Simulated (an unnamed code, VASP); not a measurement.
AlH7: VASP beside the unnamed code

```
Al H
1.0
     0.00000    3.45213    3.45213
     3.45213    0.00000    3.45213
     3.45213    3.45213    0.00000
Al H
1 7
Direct
  0.00000 0.00000 0.00000
  0.34326 0.34326 0.34326
  0.34326 0.34326 0.97021
  0.34326 0.97021 0.34326
  0.97021 0.34326 0.34326
  0.50000 0.50000 0.50000
  0.25000 0.25000 0.25000
  0.75000 0.75000 0.75000
```

Alike in both runs: task relaxation of cell and atoms; functional PBE; k mesh 4 × 4 × 4; occupations gaussian, width 0.2 eV; no spin polarisation.

|  | VASP | unnamed code |
| --- | --- | --- |
| version | VASP 6.6.1 | unnamed code |
| potentials or method | VASP PAW PBE potentials, release 64 (Al, H) | scalar-relativistic, plane waves, PAW |
| plane-wave cutoff (eV) | 500 | 420 |
| valence electrons in the cell | 10 | 10 |

```tsv
	VASP	unnamed code	unnamed code less VASP
gap on the k mesh at the Fermi level, each at its own relaxed structure (eV)	none	none	-
relaxed volume (Å³/atom)	4.90	4.95	+0.049
relaxed length of the cell vector where the two differ most in proportion (Å)	3.813	3.826	+0.0127
```

A gap of «none» marks a metal or a gap that the smearing closes.

The k mesh is coarse, so the values compare programs but aren't converged. Noted on VASP's run: the volume moved by over 15 %.

Run times:

|  | VASP | unnamed code |
| --- | --- | --- |
| wall time | not given | 7.6 s |
| run on | 1 core | 1 thread |
| processor | Intel Xeon 8259CL | Arm Neoverse V2 |
| launch command | `mpirun -np 1 vasp_std > vasp.out` | `dft run input.yaml --threads 1 --pin off --max-ram 2560MiB --backend cpu --events-out ev --progress --plain --runs-dir out` |

Each time is that of a single run on a shared host, so it is rough. The unnamed code's time covers its whole relaxation, of 8 steps. The unnamed code was a development build.
